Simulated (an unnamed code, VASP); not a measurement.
Two plane-wave programs on CsBr

Contents of INCAR:

```
PREC = Accurate
ENCUT = 500
EDIFF = 1E-6
ISMEAR = 0
SIGMA = 0.05
LREAL = F
LASPH = T
NELM = 120
ALGO = Normal
ISIF = 2
LWAVE = F
LCHARG = F
GGA = PS
NBANDS = 15
GGA_COMPAT = F
```

KPOINTS

```
regular mesh
0
Gamma
  6 6 6
```

The input POSCAR:

```
CsBr
1.0
    4.1342037484      0.0000000000      0.0000000000
    0.0000000000      4.1342037484      0.0000000000
    0.0000000000      0.0000000000      4.1342037484
Cs Br
1 1
Direct
    0.0585299498      0.0000000000      0.0000000000
    0.4026463076      0.5000000000      0.5000000000
```

Input for the unnamed code:

```yaml
crystal:
  lattice:
    - [4.1342037484, 0.0, 0.0]
    - [0.0, 4.1342037484, 0.0]
    - [0.0, 0.0, 4.1342037484]
  atoms:
    - { symbol: Cs, position: [0.0585299498, 0.0, 0.0] }
    - { symbol: Br, position: [0.4026463076, 0.5, 0.5] }
basis:
  ecutwfc: 420
kpoints:
  mp_grid: { grid: [6, 6, 6] }
hamiltonian:
  xc: pbesol
scf:
  occupations: { method: gaussian, width: 0.05 }
output:
  forces: true
  stress: true
  eigenvalues: true
```

Change from the starting cell: mode 4 frozen in at -0.413 Å, equal normal strain along x, y and z -0.0250.

Alike in both runs: task single point; functional PBEsol; k mesh 6 × 6 × 6; occupations gaussian, width 0.05 eV; no spin polarisation.

|  | VASP | unnamed code |
| --- | --- | --- |
| version | VASP 6.6.1 | unnamed code |
| potentials or method | VASP PAW PBE potentials, release 64 (Cs_sv, Br), cutoff 500 eV | scalar-relativistic, plane waves, PAW |
| valence electrons in the cell | 16 | 16 |

|  | VASP | unnamed code | unnamed code less VASP |
| --- | --- | --- | --- |
| gap on the k mesh at the Fermi level (eV) | 4.49 | 4.51 | +0.021 |
| least direct gap on the mesh (eV) | 4.49 | 4.51 | +0.021 |
| pressure (GPa) | 4.4 | 4.3 | -0.15 |
| traceless stress, the component that is largest in VASP (GPa) | -1.70 | -1.66 | +0.042 |
| rms of the force components (eV/Å) | 0.539 | 0.528 | -0.0111 |

VASP's potentials were made for PBE, not for PBEsol. Atom by atom the forces differ by 0.011 eV/Å (rms over components). With one functional, cell and mesh, what is left measures potentials, basis and numerics.

Neither program's run includes spin-orbit coupling.

Time and hardware:

- unnamed code: 3.6 s of wall time on 1 thread of an Arm Neoverse V2, started by `dft run input.yaml --threads 1 --pin off --max-ram 2048MiB --backend cpu --events-out ev --progress --plain --runs-dir out`.

Each time is that of a single run on a host shared with other jobs, which can slow it. A run may also have computed things that aren't shown. The unnamed code was a development build.
